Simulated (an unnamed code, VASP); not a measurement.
## Two plane-wave programs on Mg2C

```
Mg C
1.0
     0.00000    2.23204    5.45114
     1.85409    0.00000    5.45114
     1.85409    2.23204    0.00000
Mg C
2 1
Direct
  0.12229 0.12229 0.87771
  0.87771 0.87771 0.12229
  0.50000 0.50000 0.50000
```

Alike in both runs: functional PBE; k mesh 16 × 16 × 16; occupations gaussian, width 0.1 eV; no spin polarisation.

The unnamed code relaxed the structure, and its values are those at the end. VASP's run is a single point on that final structure, the one shown.

|  | VASP | unnamed code |
| --- | --- | --- |
| version | VASP 6.6.1 | unnamed code |
| potentials or method | VASP PAW PBE potentials, release 64 (Mg, C) | scalar-relativistic, plane waves, PAW |
| plane-wave cutoff (eV) | 520 | 420 |
| valence electrons in the cell | 8 | 24 |

```csv
,VASP,unnamed code,unnamed code less VASP
gap on the k mesh at the Fermi level (eV),none,none,-
pressure (GPa),-0.2,0.0,+0.21
```

A gap of «none» marks a metal or a gap that the smearing closes. VASP's potentials hold 8 valence electrons a cell and the unnamed code's 24, so a difference there can come from the potentials and not from the codes.

How long it took:

- unnamed code: 164 s of wall time on 1 thread of an Arm Neoverse V1, started by `dft run input.yaml --threads 1 --pin off --max-ram 2560MiB --backend cpu --events-out ev --progress --plain --runs-dir out`.

Each run was timed once on a host shared with other jobs, which can slow it. The unnamed code's time covers its whole relaxation, of 7 steps. The unnamed code was a development build. These times show the scale of the cost.
